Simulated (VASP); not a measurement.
Wanted: the native input for a VASP 6.6.1 run.

- Task: relaxation of cell and atoms
- Functional: LDA
- Potentials or basis: VASP PAW LDA potentials, release 64 (Ru_pv)
- Cutoff: 600 eV
- k mesh: 9 × 9 × 12
- Occupations: fermi-dirac, width 0.1 eV
- Spin: no spin polarisation
- Dipole correction: no
- Further INCAR settings: ALGO = Normal; EDIFF = 1e-06; IBRION = 2; EDIFFG = -0.01; NSW = 80; ISIF = 3

The structure of Ru lies in POSCAR:

```
Ru
1.0
    4.2469224303      0.0000000000      0.0000000000
   -2.1234612151      3.6779427125      0.0000000000
    0.0000000000      0.0000000000      2.6033634498
Ru
3
Direct
    0.0000000000      0.0000000000      0.0000000000
    0.3333333333      0.6666666667      0.5000000000
    0.6666666667      0.3333333333      0.5000000000
```

This isn't the form of Ru at room conditions, which is hcp.

These files were run (other wordings do the same):

INCAR

```
  PREC = Accurate
  ENCUT = 600
  EDIFF = 1E-6
  ISMEAR = -1
  SIGMA = 0.1
  LREAL = F
  LASPH = T
  NELM = 100
  ALGO = Normal
  ISIF = 3
  LWAVE = F
  LCHARG = F
  GGA = CA
  IBRION = 2
  NSW = 80
  EDIFFG = -0.01
```

KPOINTS

```
regular mesh
0
Gamma
  9 9 12
```

Potentials or basis: VASP PAW LDA potentials, release 64 (Ru_pv).

Command:

```bash
$ cat potpaw_LDA.64/Ru_pv/POTCAR > POTCAR
$ mpirun -np 1 vasp_std > vasp.out
```

It gave:

```json
{
  "Relaxed volume": "13.44 Å³/atom",
  "Relaxed cell": "a = 4.203 Å, b = 4.203 Å, c = 2.636 Å, α = 90.00°, β = 90.00°, γ = 120.00°",
  "Space group after relaxing (to 0.1 Å)": "P6/mmm (No. 191)",
  "Energy gained by relaxing": "8.2 meV/atom",
  "Ionic steps": "7",
  "Pressure after relaxing": "0.0 GPa",
  "Band gap on the k mesh": "zero (bands 21 and 22 overlap by 2.58 eV)"
}
```

Run time: 10 min on 1 thread of AMD EPYC 7R43 64-Core Processor (Zen 3), on a shared host, peak memory 0.19 GiB.
